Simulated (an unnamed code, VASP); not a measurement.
## One calculation of HfNb3O3, two programs

File POSCAR:

```
HfNb3O3
1.0
    6.1603317704      0.0000000000      0.0000000000
   -3.0801658852      5.3350038089      0.0000000000
    0.0000000000      0.0000000000      2.8700368422
Hf Nb O
1 3 3
Direct
    0.3333333333      0.6666666667      0.5000000000
    0.8213154862      0.1786845138      0.0000000000
    0.8213154862      0.6426309724      0.0000000000
    0.3573690276      0.1786845138      0.0000000000
    0.1384447138      0.8615552862      0.5000000000
    0.1384447138      0.2768894276      0.5000000000
    0.7231105724      0.8615552862      0.5000000000
```

The input INCAR.step1:

```
  PREC = Accurate
  ENCUT = 660
  ISMEAR = 0
  SIGMA = 0.1
  LREAL = False
  LASPH = True
  NELM = 120
  NBANDS = 42
  GGA = PE
  ALGO = Normal
  EDIFF = 1E-5
  LWAVE = True
  LCHARG = False
  GGA_COMPAT = False
```

INCAR.step2

```
  PREC = Accurate
  ENCUT = 660
  EDIFF = 1E-6
  ISMEAR = 0
  SIGMA = 0.1
  LREAL = False
  LASPH = True
  NELM = 120
  ALGO = Normal
  ISIF = 2
  LWAVE = False
  LCHARG = True
  METAGGA = R2SCAN
  LMIXTAU = True
  LELF = True
  LVHAR = True
  NBANDS = 42
  ISTART = 1
  GGA_COMPAT = False
```

The input KPOINTS:

```
regular mesh
0
Gamma
  6 6 10
```

Input for the unnamed code:

```yaml
crystal:
  lattice:
    - [6.1603317704, 0.0, 0.0]
    - [-3.0801658852, 5.3350038089, 0.0]
    - [0.0, 0.0, 2.8700368422]
  atoms:
    - { symbol: Hf, position: [0.3333333333, 0.6666666667, 0.5] }
    - { symbol: Nb, position: [0.8213154862, 0.1786845138, 0.0] }
    - { symbol: Nb, position: [0.8213154862, 0.6426309724, 0.0] }
    - { symbol: Nb, position: [0.3573690276, 0.1786845138, 0.0] }
    - { symbol: O, position: [0.1384447138, 0.8615552862, 0.5] }
    - { symbol: O, position: [0.1384447138, 0.2768894276, 0.5] }
    - { symbol: O, position: [0.7231105724, 0.8615552862, 0.5] }
basis:
  ecutwfc: 500
kpoints:
  mp_grid: { grid: [6, 6, 10] }
hamiltonian:
  xc: r2scan
scf:
  occupations: { method: gaussian, width: 0.1 }
output:
  forces: true
  stress: true
  eigenvalues: true
```

Alike in both runs: task single point; functional r2SCAN; k mesh 6 × 6 × 10; occupations gaussian, width 0.1 eV; no spin polarisation.

|  | VASP | unnamed code |
| --- | --- | --- |
| version | VASP 6.6.1 | unnamed code |
| potentials or method | VASP PAW PBE potentials, release 64 (Hf_pv, Nb_sv, O) | scalar-relativistic, plane waves, PAW |
| plane-wave cutoff (eV) | 660 | 500 |
| valence electrons in the cell | 67 | 83 |

The unnamed code gave:

- gap on the k mesh at the Fermi level (eV): none
- pressure (GPa): -2.8
- traceless stress, the component that is largest in VASP (GPa): -0.21
- rms of the force components (eV/Å): 0.036

Q: Which values does VASP return?

A: gap on the k mesh at the Fermi level (eV): none; pressure (GPa): -3.6; traceless stress, the component that is largest in VASP (GPa): 0.25; rms of the force components (eV/Å): 0.081.

VASP's potentials were made for PBE, not for r2SCAN. Atom by atom the forces differ by 0.048 eV/Å (rms over components). A gap of «none» marks a metal or a gap that the smearing closes. VASP's potentials hold 67 valence electrons a cell and the unnamed code's 83, so a difference there can come from the potentials and not from the codes.

Neither program's run includes spin-orbit coupling.

How long it took:

- unnamed code: 31 s of wall time on 1 thread of an Intel Xeon at 2.7 GHz, started by `dft run input.yaml --threads 1 --pin off --max-ram 2560MiB --backend cpu --events-out ev --progress --plain --runs-dir out`.

Each time is that of a single run on a host shared with other jobs, which can slow it. A time includes anything else that the run computed. The unnamed code was a development build. These times show the scale of the cost.
